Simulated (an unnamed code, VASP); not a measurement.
Mn in VASP and in the unnamed code

Contents of INCAR:

```
PREC = Accurate
ENCUT = 520
EDIFF = 1E-7
ISMEAR = -1
SIGMA = 0.1
LREAL = F
LASPH = T
NELM = 80
ALGO = Normal
ISIF = 2
LWAVE = F
LCHARG = F
NBANDS = 26
```

The input KPOINTS:

```
Automatic mesh
0
Gamma
  11 11 15
```

POSCAR

```
Mn
1.0
    3.8183517261      0.0000000000      0.0000000000
   -1.9091758630      3.3067895954      0.0000000000
    0.0000000000      0.0000000000      2.4024539521
Mn
3
Direct
    1.0000000000      1.0000000000      0.0000000000
    0.3333333333      0.6666666667      0.5000000000
    0.6666666667      0.3333333333      0.5000000000
```

Input for the unnamed code:

```yaml
crystal:
  lattice:
    - [3.8183517261, 0.0, 0.0]
    - [-1.909175863, 3.3067895954, 0.0]
    - [0.0, 0.0, 2.4024539521]
  atoms:
    - { symbol: Mn, position: [1.0, 1.0, 0.0] }
    - { symbol: Mn, position: [0.3333333333, 0.6666666667, 0.5] }
    - { symbol: Mn, position: [0.6666666667, 0.3333333333, 0.5] }
hamiltonian:
  xc: lda
  pseudopotentials:
    kind: paw
    paw:
      Mn: "pseudopotentials/Mn.paw"
basis:
  ecutwfc: 420
  fft_grid_basis: typed
kpoints:
  mp_grid: { grid: [11, 11, 15], shift: [0, 0, 0] }
magnetization:
  spin_polarized: false
scf:
  occupations: { method: fermi_dirac, width: 0.1 }
  lower_state_search: "off"
output:
  stress: true
  write_density: true
  write_potential: true
  elf: true
  volumetric_format: npy
```

Alike in both runs: task single point; functional LDA; k mesh 11 × 11 × 15; occupations fermi-dirac, width 0.1 eV; no spin polarisation.

|  | VASP | unnamed code |
| --- | --- | --- |
| version | VASP 6.6.1 | unnamed code |
| potentials or method | VASP PAW LDA potentials, release 64 (Mn_pv), cutoff 520 eV | plane waves (420 eV) with PAW, scalar-relativistic |
| valence electrons in the cell | 39 | 45 |

VASP gave:

| Item | Value |
| --- | --- |
| pressure (GPa) | 0.6 |
| traceless stress, the component that is largest in VASP (GPa) | -0.28 |

Problem. Estimate the unnamed code's values.

Solution. Pressure (GPa): -0.1; traceless stress, the component that is largest in VASP (GPa): -0.04.

LDA's correlation is that of Perdew and Zunger in VASP and of Perdew and Wang (1992) in the unnamed code. VASP's potentials hold 39 valence electrons a cell and the unnamed code's 45, so a difference there can come from the potentials and not from the codes.

Run times:

- unnamed code: 5 s of wall time on 2 threads of an Intel Xeon Platinum 8259CL (Skylake/Cascade Lake), started by `dft run input.yaml --threads 2 --pin off --max-ram 5120MiB --backend cpu --events-out ev --progress --plain --runs-dir out`.

Each time is that of a single run on a host shared with other jobs, which can slow it. A run may also have computed things that aren't shown. The unnamed code was a development build.
